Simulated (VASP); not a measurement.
A run of VASP 6.6.1 is set up as follows.

INCAR

```
SYSTEM = PbF
  PREC = Accurate
  ENCUT = 600
  EDIFF = 1E-6
  ISMEAR = -1
  SIGMA = 0.1
  LREAL = .FALSE.
  LASPH = .TRUE.
  NELM = 120
  ALGO = Normal
  ISIF = 2
  LWAVE = .FALSE.
  LCHARG = .FALSE.
  GGA = PE
  NBANDS = 18
  GGA_COMPAT = .FALSE.
```

KPOINTS

```
Automatic mesh
0
G
  10 10 8
  0 0 0
```

File POSCAR:

```
PbF
1.0
    3.2270590000      0.0000000000      0.0000000000
    0.0000000000      3.2270590000      0.0000000000
    0.0000000000      0.0000000000      4.0052220000
F Pb
1 1
Direct
    0.0000000000      0.0000000000      0.0000000000
    0.5000000000      0.5000000000      0.5000000000
```

Potentials or basis: VASP PAW PBE potentials, release 64 (F, Pb_d).

The run is started by

```bash
$ cat potpaw_PBE.64/F/POTCAR potpaw_PBE.64/Pb_d/POTCAR > POTCAR
$ mpirun -np 1 vasp_std > vasp.out
```

Estimate the pressure.

-3.0 GPa.

What does it give for the band gap on the k mesh?

Zero (an odd number of electrons rules out a gap without spin polarisation).

Stress tensor (GPa, compression positive):
```
-3.10  0.00  0.00
 0.00 -3.10  0.00
 0.00  0.00 -2.70
```

Caveat: spin-orbit coupling is left out, which moves the levels of the heavy elements; an odd number of electrons without spin polarisation forces a metal; a magnetic or distorted state may lie lower.

Run time: the PBE single point behind this (2 atoms in its input) needed 90 s of wall time on one MPI rank of Intel Xeon 8481C. The host was shared with other jobs.
